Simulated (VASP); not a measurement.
# Au (P6_3/mmc) in VASP: further runs

Runs on Au. Level: PBEsol. Tasks: single point, relaxation of cell and atoms.

Program: VASP 6.6.1. These are calculated values, not measurements. Logs are shortened: lines on timing, memory, paths and dates and some standing lists are left out, and cuts for length are marked.

## Step 1: The cell of the first run

It takes space group P6_3/mmc (No. 194, hexagonal). The conventional cell has a = 2.856 Å, b = 2.856 Å, c = 4.832 Å, α = 90.00°, β = 90.00°, γ = 120.00°. Au (site symmetry -6m2) has 12 Au at 2.86 to 2.93 Å within 3.8 Å.

This isn't the form of Au at room conditions, which is fcc.

## Step 2: Single point, PBEsol

File INCAR:

```
SYSTEM = Au
PREC = Accurate
ENCUT = 500
EDIFF = 1E-6
ISMEAR = -1
SIGMA = 0.1
LREAL = .False.
LASPH = .True.
NELM = 120
ALGO = Normal
ISIF = 2
LWAVE = .False.
LCHARG = .False.
GGA = PS
NBANDS = 18
GGA_COMPAT = .False.
```

File KPOINTS:

```
Automatic mesh
0
Gamma
  10 10 5
  0 0 0
```

File POSCAR:

```
Au
1.0
    2.8560856790      0.0000000000      0.0000000000
   -1.4280428395      2.4734427534      0.0000000000
    0.0000000000      0.0000000000      4.8322191911
Au
2
Direct
    0.3333333333      0.6666666667      0.2500000000
    0.6666666667      0.3333333333      0.7500000000
```

Potentials or basis: VASP PAW PBE potentials, release 64 (Au).

Run with:

```sh
$ cat potpaw_PBE.64/Au/POTCAR > POTCAR
$ mpirun -np 1 vasp_std > vasp.out
```

OUTCAR:

```text
SYSTEM = Au
   PREC = Accurate
   ENCUT = 500
   EDIFF = 1E-6
   ISMEAR = -1
   LREAL = .False.
   LASPH = .True.
   NELM = 120
   ISIF = 2
   GGA = PS

 ion  position               nearest neighbor table
   1  0.333  0.667  0.250-   2 2.93   2 2.93   2 2.93   2 2.93   2 2.93   2 2.93
   2  0.667  0.333  0.750-   1 2.93   1 2.93   1 2.93   1 2.93   1 2.93   1 2.93

  LATTYP: Found a hexagonal cell.
 ALAT       =     2.8560856790
 C/A-ratio  =     1.6919027418

  Lattice vectors:

 A1 = (   2.8560856790,   0.0000000000,   0.0000000000)
 A2 = (  -1.4280428395,   2.4734427534,   0.0000000000)
 A3 = (   0.0000000000,   0.0000000000,   4.8322191911)

Analysis of symmetry for initial positions (statically):
=====================================================================
 Subroutine PRICEL returns:
 Original cell was already a primitive cell.

 Routine SETGRP: Setting up the symmetry group for a
 hexagonal supercell.

 Subroutine GETGRP returns: Found 24 space group operations
 (whereof 12 operations were pure point group operations)
 out of a pool of 24 trial point group operations.

The static configuration has the point symmetry D_3d.
 The point group associated with its full space group is D_6h.

Analysis of symmetry for dynamics (positions and initial velocities):
=====================================================================
 Subroutine PRICEL returns:
 Original cell was already a primitive cell.

 Routine SETGRP: Setting up the symmetry group for a
 hexagonal supercell.

 Subroutine GETGRP returns: Found 24 space group operations
 (whereof 12 operations were pure point group operations)
 out of a pool of 24 trial point group operations.

The dynamic configuration has the point symmetry D_3d.
 The point group associated with its full space group is D_6h.

 Subroutine INISYM returns: Found 24 space group operations
 (whereof 12 operations are pure point group operations),
 and found     1 'primitive' translations

----------------------------------------------------------------------------------------

                                     Primitive cell

  volume of cell :      34.1366

  direct lattice vectors                    reciprocal lattice vectors
     2.856085679  0.000000000  0.000000000     0.350129552  0.202147391  0.000000000
    -1.428042839  2.473442753  0.000000000     0.000000000  0.404294782  0.000000000
     0.000000000  0.000000000  4.832219191     0.000000000  0.000000000  0.206944255

  length of vectors
[... 81 lines left out ...]
   NELM   =    120;   NELMIN=  2; NELMDL= -5     # of ELM steps
   EDIFF  = 0.1E-05   stopping-criterion for ELM
   LREAL  =      F    real-space projection
   EDIFFG = 0.1E-04   stopping-criterion for IOM
   NSW    =      0    number of steps for IOM
   IBRION =     -1    ionic relax: 0-MD 1-quasi-New 2-CG
   NFREE  =      0    steps in history (QN), initial steepest desc. (CG)
   ISIF   =      2    stress and relaxation
   ISYM   =      2    0-nonsym 1-usesym 2-fastsym
   POTIM  = 0.5000    time-step for ionic-motion
   TEBEG  =    0.0;   TEEND  =   0.0 temperature during run
   PSTRESS=    0.0 pullay stress
   NELECT =      22.0000    total number of electrons
   NUPDOWN=      -1.0000    fix difference up-down
   EMIN   =  10.00;   EMAX   =-10.00  energy-range for DOS
   EFERMI =   0.00;   METHOD = LEGACY
   ISMEAR =    -1;   SIGMA  =   0.10  broadening in eV -4-tet -1-fermi 0-gaus
   EFERMI_NEDOS =   21; number of points for ismear=-14 and -15
   IALGO  =     38    algorithm
   IMIX   =      4    mixing-type and parameters
     AMIX     =   0.40;   BMIX     =  1.00
     AMIX_MAG =   1.60;   BMIX_MAG =  1.00
  volume/ion in A,a.u.               =      17.07       115.18
  Fermi-wavevector in a.u.,A,eV,Ry     =   1.414086  2.672235 27.206743  1.999639
  Thomas-Fermi vector in A             =   2.535665
   LORBIT       =      0    0 simple, 1 ext, 2 COOP (PROOUT), +10 PAW based schemes
   GGA     = PS    functional components
   LHFCALC =     F    Hartree Fock is set to
   AEXX    =    0.0000 exact exchange contribution
   IVDW    =     0    specifies the selected vdW correction
   LEPSILON=     F    determine dielectric tensor
   LRPA    =     F    only Hartree local field effects (RPA)
 non-spin polarized calculation
  energy-cutoff  :      500.00
  volume of cell :       34.14
 maximum number of plane-waves:       881
 NGX is ok and might be reduce to    24

 number of electron      22.0000000 magnetization

 Free energy of the ion-electron system (eV)
  ---------------------------------------------------
  ext. energy  EPLUGINS =         0.00000000
  ---------------------------------------------------
  free energy    TOTEN  =        -7.80484740 eV

  energy without entropy =       -7.76603631  energy(sigma->0) =       -7.78544186

 E-fermi :   9.2326     XC(G=0): -12.8751

 val. band max:        9.2091986071   @ k =   0.4000   0.1000   0.0000
 cond. band min:       9.2424713279   @ k =   0.3000   0.2000   0.2000
 fundamental gap:      0.0332727208
 Fermi energy:         9.2326187887

 k-point     1 :       0.0000    0.0000    0.0000
  band No.  band energies     occupation
      1      -0.6546      2.00000
      2       1.8123      2.00000
      3       4.3574      2.00000
      4       4.6700      2.00000
      5       4.6700      2.00000
      6       4.9744      2.00000
[... 481 lines left out ...]
      5       4.6805      2.00000
      6       5.4319      2.00000
[... 10 lines left out ...]
     17      22.0444      0.00000
     18      23.5063      0.00000

 [... further k-points ...]

------------------------ aborting loop because EDIFF is reached ----------------------------------------

  FORCE on cell =-STRESS in cart. coord.  units (eV):
  Direction    XX          YY          ZZ          XY          YZ          ZX
  --------------------------------------------------------------------------------------
  -------------------------------------------------------------------------------------
  Total       -0.0562759     -0.0562759     -0.0542259      0.0000000      0.0000000     -0.0000000
  in kB       -2.6412736     -2.6412736     -2.5450592      0.0000000      0.0000000     -0.0000000
  external PRESSURE =      -2.6092021 kB  Pullay stress =       0.0000000 kB

 VOLUME and BASIS-vectors are now :
 -----------------------------------------------------------------------------
  energy-cutoff  :      500.00
  volume of cell :       34.14
      direct lattice vectors                 reciprocal lattice vectors
     2.856085679  0.000000000  0.000000000     0.350129552  0.202147391  0.000000000
    -1.428042839  2.473442753  0.000000000     0.000000000  0.404294782  0.000000000
     0.000000000  0.000000000  4.832219191     0.000000000  0.000000000  0.206944255

 POSITION                                       TOTAL-FORCE (eV/Angst)
 -----------------------------------------------------------------------------------
     -0.00000      1.64896      1.20805        -0.000000      0.000000      0.000000
      1.42804      0.82448      3.62416         0.000000     -0.000000      0.000000
 -----------------------------------------------------------------------------------
    total drift:                               -0.000000      0.000000     -0.000000

  FREE ENERGIE OF THE ION-ELECTRON SYSTEM (eV)
  ---------------------------------------------------
  free  energy   TOTEN  =        -7.8048474010 eV

  energy  without entropy=       -7.7660363145  energy(sigma->0) =       -7.78544186
```

OSZICAR:

```text
N       E                     dE             d eps       ncg     rms          rms(c)
DAV:   1     0.120153174811E+03    0.12015E+03   -0.11402E+04  1512   0.115E+03
DAV:   2    -0.635288468261E+01   -0.12651E+03   -0.12124E+03  1634   0.257E+02
DAV:   3    -0.849339770319E+01   -0.21405E+01   -0.21261E+01  1706   0.336E+01
DAV:   4    -0.850244992001E+01   -0.90522E-02   -0.90515E-02  1698   0.235E+00
DAV:   5    -0.850253079673E+01   -0.80877E-04   -0.80876E-04  1718   0.234E-01    0.135E+01
DAV:   6    -0.785404966925E+01    0.64848E+00   -0.12001E+00  1550   0.101E+01    0.842E+00
DAV:   7    -0.781074938754E+01    0.43300E-01   -0.11415E-01  1690   0.305E+00    0.361E+00
DAV:   8    -0.780489369026E+01    0.58557E-02   -0.11126E-02  1594   0.902E-01    0.460E-01
DAV:   9    -0.780483906369E+01    0.54627E-04   -0.90924E-05  1704   0.864E-02    0.212E-02
DAV:  10    -0.780484720163E+01   -0.81379E-05   -0.28468E-06  1700   0.148E-02    0.505E-03
DAV:  11    -0.780484740096E+01   -0.19933E-06   -0.23230E-07   836   0.388E-03
   1 F= -.78048474E+01 E0= -.77854419E+01  d E =-.388111E-01
```

It took 18 s on 1 thread of Intel Xeon (Emerald Rapids), shared host; peak memory 0.16 GiB.

Results:

* Free energy: -7.8048 eV
* Pressure: -0.3 GPa
* Band gap on the k mesh: zero (bands 11 and 12 overlap by 5.02 eV)

Caveat: the PAW data sets were made with another functional, which shifts forces and pressure a little; spin-orbit coupling is left out, which moves the levels of the heavy elements.

## Step 3: Single point, PBEsol

This run uses another cell than the first one, of 15.08 Å³/atom.

File INCAR:

```
PREC     = Accurate       # precision mode
ENCUT    = 500            # plane-wave cutoff, eV
EDIFF    = 1E-6           # SCF threshold, eV
ISMEAR   = -1             # smearing method
SIGMA    = 0.1            # smearing width, eV
LREAL    = F              # projectors in reciprocal space
LASPH    = T              # aspherical terms in the spheres
NELM     = 120            # most SCF steps
ALGO     = Normal         # electronic algorithm
ISIF     = 2              # what is computed and relaxed
LWAVE    = F              # write WAVECAR
LCHARG   = F              # write CHGCAR
GGA      = PS             # functional
NBANDS   = 18             # bands
GGA_COMPAT= F
```

File KPOINTS:

```
regular mesh
0
Gamma
  10 10 5
```

File POSCAR:

```
Au
1.0
    2.7423751775      0.0000000000      0.0000000000
   -1.3711875887      2.3749665704      0.0000000000
    0.0000000000      0.0000000000      4.6301734475
Au
2
Direct
    0.3333333333      0.6666666667      0.2500000000
    0.6666666667      0.3333333333      0.7500000000
```

Potentials or basis: VASP PAW PBE potentials, release 64 (Au).

Run with:

```sh
$ cat potpaw_PBE.64/Au/POTCAR > POTCAR
$ mpirun -np 1 vasp_std > vasp.out
```

Wall time 12 s (1 thread of Intel Xeon 8481C, shared host); peak memory 0.15 GiB.

Results (log left out):

| Item | Value |
| --- | --- |
| Free energy | -7.4858 eV |
| Pressure | 29.6 GPa |
| Band gap on the k mesh | zero (bands 11 and 12 overlap by 5.59 eV) |

Stress tensor (GPa, compression positive):
```
29.66  0.00  0.00
 0.00 29.66  0.00
 0.00  0.00 29.58
```

Levels at points of the mesh, in eV from the Fermi level:
| k point | band 8 | band 9 | band 10 | band 11 | band 12 | band 13 | band 14 | band 15 |
| --- | --- | --- | --- | --- | --- | --- | --- | --- |
| (0.00, 0.00, 0.00) | -4.00 | -4.00 | -2.34 | -2.34 | -1.89 | 3.24 | 14.40 | 15.57 |
| (0.50, 0.00, 0.00) | -2.04 | -1.92 | -1.70 | 0.40 | 1.90 | 6.05 | 7.68 | 8.26 |

Caveat: the cell stands under pressure; the PAW data sets were made with another functional, which shifts forces and pressure a little; spin-orbit coupling is left out, which moves the levels of the heavy elements.

(Part 1 of 3 ends here.)

The gap in the log of VASP goes by the Fermi energy; the results here count the filled bands.